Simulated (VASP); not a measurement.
CrO2:

```
Cr O
1.0
     2.89372    0.00000    0.00000
    -1.44686    2.50604    0.00000
     0.00000    0.00000    5.34313
Cr O
1 2
Direct
  0.00000 0.00000 0.00000
  0.33333 0.66667 0.17743
  0.66667 0.33333 0.82257
```

Base run:

- Program: VASP 6.6.1
- Functional: PBE
- Potentials or basis: VASP PAW PBE potentials, release 64 (Cr_pv, O)
- Cutoff: 600 eV
- k mesh: 18 × 18 × 8
- Occupations: gaussian, width 0.1 eV
- Spin: collinear spin, ferromagnetic start
- Starting moments: [3.0, 0.0, 0.0] μB

Its results: pressure 0.4 GPa; site moments Cr +2.07; O -0.06 μB; largest force 0.063 eV/Å.

Problem. The run is repeated on the same cell with these changes: moments at the start from [3.0, 0.0, 0.0] to [2.18, 0.28, 0.28]; fixed moment from none to 3 μB. What comes out?

Solution. Pressure 8.4 GPa; site moments Cr +2.36; O +0.23 μB; largest force 0.337 eV/Å.

Caveats: a cell with one magnetic atom can't hold antiferromagnetic order, which such compounds often take; an empty level that is flat over the whole mesh can mark a ghost state of the potentials, or a narrow d or f band (at least some runs); the stress differs along the axes, from 2 to 12 GPa (at least some runs); the total moment is fixed, so each spin has its own Fermi level and the state may be an excited one (at least some runs).

Run times: of two timed runs behind this (PBE single point; inputs of 3 atoms), the shorter took 16 min of wall time and the longer 17 min, on one MPI rank of virtual AMD Turin. Launch command: `mpirun -np 1 vasp_std > vasp.out`. The machines were shared with other jobs, which can slow a run.
